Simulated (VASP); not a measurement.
**In16P16F (a cell with a defect): single point with PBE**

In16P16F (a cell with a defect):

```xyz
33
Lattice="-5.9083 5.9083 -5.9083 5.9083 5.9083 5.9083 5.9083 -5.9083 -5.9083" Properties=species:S:1:pos:R:3 pbc="T T T"
In    0.0150    0.0113    0.0117
In    5.9784   -2.8913   -2.8907
In    5.9778   -0.0729   -0.0725
In    5.9235    2.9330    2.9337
In    2.9720   -2.9463   -5.8966
In    2.9434    0.0114   -2.9753
In    2.9728    2.9329   -0.0176
In    2.8879    5.8353    3.0178
In   -0.0142   -0.0178   -5.8966
In   -0.0145    2.9327   -2.9455
In   -0.0140    5.9194   -0.0174
In    5.8938    2.9622   -2.9751
In   -2.9649    2.9328   -5.8964
In   -2.9355    5.8904   -2.9750
In    2.8879    3.0175   -5.9807
In    2.9722    5.9196   -2.9460
P     4.4592   -4.4100   -4.4097
P     4.3518   -1.4822   -1.4819
P     4.4596    1.4462    1.4466
P     4.5146    4.4262    4.4267
P     1.4791   -1.4820   -4.4357
P     1.4794    1.4720   -1.4816
P     1.4793    4.4260    1.3912
P     7.3868    1.5534   -1.4816
P    -1.5013    1.4458   -4.4095
P    -1.4751    4.4261   -1.4813
P     4.4071    1.4983   -4.4622
P     4.4332    4.4266   -1.4818
P    -4.4290    4.4263   -4.4357
P     1.4793    1.3907   -7.3899
P     1.4784    4.4263   -4.3543
P     1.4793    7.3803   -1.4814
F     7.3874   -1.4819   -1.4814
```

- Program: VASP 6.6.1
- Task: single point
- Functional: PBE
- Potentials or basis: VASP PAW PBE potentials, release 64 (In_d, P, F)
- Cutoff: 520 eV
- k mesh: 1 × 1 × 1, shifted
- Occupations: fermi-dirac, width 0.01 eV
- Spin: no spin polarisation

```json
{"Largest force": "0.012 eV/Å"}
```

Forces on the atoms (eV/Å):
```
In  -0.005 -0.003 -0.001
In  -0.006  0.003  0.005
In   0.012  0.000 -0.001
In   0.002 -0.001 -0.003
In   0.002 -0.002 -0.007
In   0.000 -0.004  0.001
In  -0.004 -0.006  0.003
In  -0.003  0.003  0.004
In   0.001 -0.001 -0.001
In   0.009  0.001 -0.003
In   0.002 -0.002 -0.001
In   0.007 -0.004  0.001
In   0.000  0.001 -0.006
In  -0.002  0.005 -0.007
In  -0.004  0.004  0.001
In   0.001 -0.005 -0.002
P    0.000 -0.001  0.000
P   -0.003  0.000  0.001
P    0.001 -0.001  0.000
P    0.000  0.001  0.001
P   -0.001  0.001  0.001
P   -0.001  0.001  0.001
P   -0.001  0.001  0.000
P    0.000  0.000  0.003
P   -0.001  0.001  0.001
P    0.000  0.001  0.000
P   -0.001  0.001  0.002
P    0.000  0.000  0.002
P   -0.001  0.001  0.001
P   -0.001 -0.001  0.001
P    0.000  0.002  0.001
P   -0.001  0.001  0.001
F   -0.003  0.004  0.004
```

Levels at points of the mesh, in eV from the Fermi level:
| k point | band 144 | band 145 | band 146 | band 147 | band 148 | band 149 | band 150 | band 151 | band 152 | band 153 |
| --- | --- | --- | --- | --- | --- | --- | --- | --- | --- | --- |
| (0.25, 0.25, 0.25) | -0.41 | -0.41 | -0.31 | -0.31 | -0.31 | 1.89 | 1.89 | 1.89 | 1.94 | 2.63 |

Run time: 16 min on 1 thread of Intel Xeon 8259CL, on a shared host, peak memory 0.98 GiB.

Caveat: the k points lie up to 0.75 Å⁻¹ apart; the cell carries a net charge on a neutralising background, which shifts energy and pressure; the cell is charged against a uniform background, so pressure and absolute levels hang on convention; spin-orbit coupling is left out, which moves the levels of the heavy elements.
